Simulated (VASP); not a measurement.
# Cl (Pm-3m) in VASP: a series of runs, part 3 of 3

VASP 6.6.1. The steps go on from the part before.

## 5. Electric field gradients, PBE (24.58 Å³/atom)

This run uses another cell than the first one, of 24.58 Å³/atom.

INCAR reads:

```
ALGO     = Normal         # electronic algorithm
EDIFF    = 1E-8           # SCF threshold, eV
ENCUT    = 520            # plane-wave cutoff, eV
GGA      = PE             # functional
ISIF     = 2              # what is computed and relaxed
ISMEAR   = -1             # smearing method
LASPH    = T              # aspherical terms in the spheres
LCHARG   = F              # write CHGCAR
LEFG     = T            
LREAL    = F              # projectors in reciprocal space
LWAVE    = F              # write WAVECAR
NBANDS   = 10             # bands
NELM     = 100            # most SCF steps
PREC     = Accurate       # precision mode
SIGMA    = 0.05           # smearing width, eV
```

KPOINTS reads:

```
k-points
0
Gamma
  18 18 18
```

POSCAR reads:

```
Cl
1.0
    2.9073588998      0.0000000000      0.0000000000
    0.0000000000      2.9073588998      0.0000000000
    0.0000000000      0.0000000000      2.9073588998
Cl
1
Direct
    0.0000000000      0.0000000000      0.0000000000
```

Potentials or basis: VASP PAW PBE potentials, release 64 (Cl).

The run is started by

```bash
> cat potpaw_PBE.64/Cl/POTCAR > POTCAR
> mpirun -np 1 vasp_std > vasp.out
```

OUTCAR:

```text
EDIFF = 1E-8
   ENCUT = 520
   GGA = PE
   ISIF = 2
   ISMEAR = -1
   LASPH = T
   LREAL = F
   NELM = 100
   PREC = Accurate

 ion  position               nearest neighbor table
   1  0.000  0.000  0.000-

  LATTYP: Found a simple cubic cell.
 ALAT       =     2.9073588998

  Lattice vectors:

 A1 = (   2.9073588998,   0.0000000000,   0.0000000000)
 A2 = (   0.0000000000,   2.9073588998,   0.0000000000)
 A3 = (   0.0000000000,   0.0000000000,   2.9073588998)

Analysis of symmetry for initial positions (statically):
=====================================================================
 Subroutine PRICEL returns:
 Original cell was already a primitive cell.

 Routine SETGRP: Setting up the symmetry group for a
 simple cubic supercell.

 Subroutine GETGRP returns: Found 48 space group operations
 (whereof 48 operations were pure point group operations)
 out of a pool of 48 trial point group operations.

The static configuration has the point symmetry O_h .

Analysis of symmetry for dynamics (positions and initial velocities):
=====================================================================
 Subroutine PRICEL returns:
 Original cell was already a primitive cell.

 Routine SETGRP: Setting up the symmetry group for a
 simple cubic supercell.

 Subroutine GETGRP returns: Found 48 space group operations
 (whereof 48 operations were pure point group operations)
 out of a pool of 48 trial point group operations.

The dynamic configuration has the point symmetry O_h .

[... 156 lines left out ...]
      4       0.7144      1.81600
      5       8.9108      0.00000
      6      11.2710      0.00000
      7      11.2710      0.00000
      8      21.2561      0.00000
      9      21.2561      0.00000
     10      21.2561      0.00000
[... 287 lines left out ...]
 k-point    24 :       0.3333    0.1111    0.0000
  band No.  band energies     occupation
      1     -13.7883      2.00000
      2      -2.7745      2.00000
      3       0.4771      1.99824
      4       1.1673      0.00230
      5      11.3309      0.00000
      6      12.7560      0.00000
      7      14.2168      0.00000
      8      16.9337      0.00000
      9      16.9707      0.00000
     10      20.8366      0.00000

 [... further k-points ...]

------------------------ aborting loop because EDIFF is reached ----------------------------------------

  FORCE on cell =-STRESS in cart. coord.  units (eV):
  Direction    XX          YY          ZZ          XY          YZ          ZX
  --------------------------------------------------------------------------------------
  -------------------------------------------------------------------------------------
  Total       -0.2339716     -0.2339716     -0.2339716     -0.0000000      0.0000000     -0.0000000
  in kB      -15.2537888    -15.2537888    -15.2537888     -0.0000000      0.0000000     -0.0000000
  external PRESSURE =     -15.2537888 kB  Pullay stress =       0.0000000 kB

 VOLUME and BASIS-vectors are now :
 -----------------------------------------------------------------------------
  energy-cutoff  :      520.00
  volume of cell :       24.58
      direct lattice vectors                 reciprocal lattice vectors
     2.907358900  0.000000000  0.000000000     0.343954783  0.000000000  0.000000000
     0.000000000  2.907358900  0.000000000     0.000000000  0.343954783  0.000000000
     0.000000000  0.000000000  2.907358900     0.000000000  0.000000000  0.343954783

 POSITION                                       TOTAL-FORCE (eV/Angst)
 -----------------------------------------------------------------------------------
      0.00000      0.00000      0.00000         0.000000      0.000000      0.000000
 -----------------------------------------------------------------------------------
    total drift:                                0.000000      0.000000      0.000000

  FREE ENERGIE OF THE ION-ELECTRON SYSTEM (eV)
  ---------------------------------------------------
  free  energy   TOTEN  =        -1.1725490818 eV

  energy  without entropy=       -1.1606619410  energy(sigma->0) =       -1.16660551

 Electric field gradients (V/A^2)
---------------------------------------------------------------------
 ion       V_xx      V_yy      V_zz      V_xy      V_xz      V_yz
---------------------------------------------------------------------
   1       0.000     0.000     0.000     0.000    -0.000     0.000
---------------------------------------------------------------------

 Electric field gradients after diagonalization (V/A^2)
 (convention: |V_zz| > |V_xx| > |V_yy|)
----------------------------------------------------------------------
 ion       V_xx      V_yy      V_zz     asymmetry (V_yy - V_xx)/ V_zz
----------------------------------------------------------------------
   1       0.000     0.000     0.000      -0.056
----------------------------------------------------------------------

           NMR quadrupolar parameters

 Cq : quadrupolar parameter    Cq=e*Q*V_zz/h
 eta: asymmetry parameters     (V_yy - V_xx)/ V_zz
 Q  : nuclear electric quadrupole moment in mb (millibarn)
----------------------------------------------------------------------
 ion       Cq(MHz)       eta       Q (mb)
----------------------------------------------------------------------
   1       0.000      -0.056       1.000
----------------------------------------------------------------------
```

OSZICAR:

```text
N       E                     dE             d eps       ncg     rms          rms(c)
DAV:   1     0.199038887037E+02    0.19904E+02   -0.28796E+03  4416   0.522E+02
DAV:   2    -0.418806734085E+00   -0.20323E+02   -0.19803E+02  5802   0.991E+01
DAV:   3    -0.116762833286E+01   -0.74882E+00   -0.72685E+00  5354   0.172E+01
DAV:   4    -0.117073279309E+01   -0.31045E-02   -0.31036E-02  5474   0.136E+00
DAV:   5    -0.117074752707E+01   -0.14734E-04   -0.14734E-04  5366   0.874E-02    0.422E+00
DAV:   6    -0.117156139043E+01   -0.81386E-03   -0.11783E-03  5120   0.202E-01    0.257E+00
DAV:   7    -0.117254830553E+01   -0.98692E-03   -0.17887E-03  4768   0.267E-01    0.681E-02
DAV:   8    -0.117254199583E+01    0.63097E-05   -0.13127E-04  4954   0.619E-02    0.106E-02
DAV:   9    -0.117254690908E+01   -0.49132E-05   -0.39205E-06  4916   0.133E-02    0.401E-03
DAV:  10    -0.117254884626E+01   -0.19372E-05   -0.22794E-06  4774   0.922E-03    0.158E-03
DAV:  11    -0.117254909126E+01   -0.24500E-06   -0.23317E-07  4926   0.298E-03    0.657E-04
DAV:  12    -0.117254908182E+01    0.94460E-08   -0.16858E-08  4810   0.860E-04
   1 F= -.11725491E+01 E0= -.11666055E+01  d E =-.118871E-01
```

Run time: 22 s. Hardware: 1 thread of Intel Xeon 8481C, shared host; peak memory 0.16 GiB.

Results:

```
Free energy                             : -1.1725 eV
Pressure                                : -1.5 GPa
Band gap on the k mesh                  : zero (an odd number of electrons rules out a gap without spin polarisation)
Largest electric field gradient by atom : under 0.05 V/Å² on every atom
```

Levels at points of the mesh, in eV from the Fermi level:
| k point | band 1 | band 2 | band 3 | band 4 | band 5 | band 6 | band 7 | band 8 |
| --- | --- | --- | --- | --- | --- | --- | --- | --- |
| (0.00, 0.00, 0.00) | -15.41 | -0.11 | -0.11 | -0.11 | 8.08 | 10.44 | 10.44 | 20.43 |
| (0.50, 0.00, 0.00) | -14.43 | -4.63 | 0.43 | 0.43 | 11.54 | 11.92 | 13.08 | 15.15 |
| (0.50, 0.50, 0.00) | -13.52 | -3.59 | -3.59 | 0.91 | 6.89 | 13.49 | 16.48 | 16.48 |
| (0.50, 0.50, 0.50) | -12.66 | -2.74 | -2.74 | -2.74 | 9.24 | 9.24 | 9.24 | 14.37 |

Caveat: an odd number of electrons without spin polarisation forces a metal; a magnetic or distorted state may lie lower.

## 6. Electric field gradients, PBE (24.58 Å³/atom)

This run uses another cell than the first one, of 24.58 Å³/atom.

INCAR reads:

```
SYSTEM = Cl
PREC = Accurate
ENCUT = 520
EDIFF = 1E-8
ISMEAR = -1
SIGMA = 0.05
LREAL = .False.
LASPH = .True.
NELM = 100
ALGO = Normal
ISIF = 2
LWAVE = .False.
LCHARG = .False.
GGA = PE
LEFG = .True.
NBANDS = 10
```

KPOINTS reads:

```
Automatic mesh
0
Gamma
  18 18 18
  0 0 0
```

POSCAR is that of step 5.

Potentials or basis: VASP PAW PBE potentials, release 64 (Cl).

The run is started by

```bash
> cat potpaw_PBE.64/Cl/POTCAR > POTCAR
> mpirun -np 1 vasp_std > vasp.out
```

OUTCAR:

```text
SYSTEM = Cl
   PREC = Accurate
   ENCUT = 520
   EDIFF = 1E-8
   ISMEAR = -1
   LREAL = .False.
   LASPH = .True.
   NELM = 100
   ISIF = 2
   GGA = PE

 ion  position               nearest neighbor table
   1  0.000  0.000  0.000-

  LATTYP: Found a simple cubic cell.
 ALAT       =     2.9073588998

  Lattice vectors:

 A1 = (   2.9073588998,   0.0000000000,   0.0000000000)
 A2 = (   0.0000000000,   2.9073588998,   0.0000000000)
 A3 = (   0.0000000000,   0.0000000000,   2.9073588998)

Analysis of symmetry for initial positions (statically):
=====================================================================
 Subroutine PRICEL returns:
 Original cell was already a primitive cell.

 Routine SETGRP: Setting up the symmetry group for a
 simple cubic supercell.

 Subroutine GETGRP returns: Found 48 space group operations
 (whereof 48 operations were pure point group operations)
 out of a pool of 48 trial point group operations.

[... 490 lines left out ...]

 VOLUME and BASIS-vectors are now :
 -----------------------------------------------------------------------------
  energy-cutoff  :      520.00
  volume of cell :       24.58
      direct lattice vectors                 reciprocal lattice vectors
     2.907358900  0.000000000  0.000000000     0.343954783  0.000000000  0.000000000
     0.000000000  2.907358900  0.000000000     0.000000000  0.343954783  0.000000000
     0.000000000  0.000000000  2.907358900     0.000000000  0.000000000  0.343954783

 POSITION                                       TOTAL-FORCE (eV/Angst)
 -----------------------------------------------------------------------------------
      0.00000      0.00000      0.00000         0.000000      0.000000      0.000000
 -----------------------------------------------------------------------------------
    total drift:                                0.000000      0.000000      0.000000

  FREE ENERGIE OF THE ION-ELECTRON SYSTEM (eV)
  ---------------------------------------------------
  free  energy   TOTEN  =        -1.1725490818 eV

  energy  without entropy=       -1.1606619410  energy(sigma->0) =       -1.16660551

 Electric field gradients (V/A^2)
---------------------------------------------------------------------
 ion       V_xx      V_yy      V_zz      V_xy      V_xz      V_yz
---------------------------------------------------------------------
   1       0.000     0.000     0.000     0.000    -0.000     0.000
---------------------------------------------------------------------

 Electric field gradients after diagonalization (V/A^2)
 (convention: |V_zz| > |V_xx| > |V_yy|)
----------------------------------------------------------------------
 ion       V_xx      V_yy      V_zz     asymmetry (V_yy - V_xx)/ V_zz
----------------------------------------------------------------------
   1       0.000     0.000     0.000      -0.056
----------------------------------------------------------------------

           NMR quadrupolar parameters

 Cq : quadrupolar parameter    Cq=e*Q*V_zz/h
 eta: asymmetry parameters     (V_yy - V_xx)/ V_zz
 Q  : nuclear electric quadrupole moment in mb (millibarn)
----------------------------------------------------------------------
 ion       Cq(MHz)       eta       Q (mb)
----------------------------------------------------------------------
   1       0.000      -0.056       1.000
----------------------------------------------------------------------
```

stdout:

```text
POSCAR found type information on POSCAR Cl
 POSCAR found :  1 types and       1 ions
 scaLAPACK will be used
 LDA part: xc-table for (Slater+PW92), standard interpolation
 POSCAR, INCAR and KPOINTS ok, starting setup
 FFT: planning ... GRIDC
 FFT: planning ... GRID_SOFT
 FFT: planning ... GRID
 WAVECAR not read
 entering main loop
ion   1
```

It took 21 s on 1 thread of Intel Xeon (Emerald Rapids), shared host; peak memory 0.16 GiB.

Results:

```
Free energy                             : -1.1725 eV
Pressure                                : -1.5 GPa
Band gap on the k mesh                  : zero (an odd number of electrons rules out a gap without spin polarisation)
Largest electric field gradient by atom : under 0.05 V/Å² on every atom
```

Caveat: an odd number of electrons without spin polarisation forces a metal; a magnetic or distorted state may lie lower.

## 7. The runs side by side

| cell | gap on the mesh (eV) | pressure (GPa) |
| --- | --- | --- |
| a = 2.836 Å, 1 atom | none | 0.8 |
| a = 2.860 Å, 1 atom | none | -0.1 |
| a = 2.812 Å, 1 atom | none | 1.9 |
| a = 2.907 Å, 1 atom | none | -1.5 |

Alike in all rows: task electric field gradients; level PBE; potentials or basis VASP PAW PBE potentials, release 64 (Cl); no spin polarisation; k mesh 18 × 18 × 18; cutoff (eV) 520; smearing fermi-dirac 0.05 eV.

Caveats: an odd number of electrons without spin polarisation forces a metal; a magnetic or distorted state may lie lower.

Absolute energies hang on the potentials; compare differences alone.
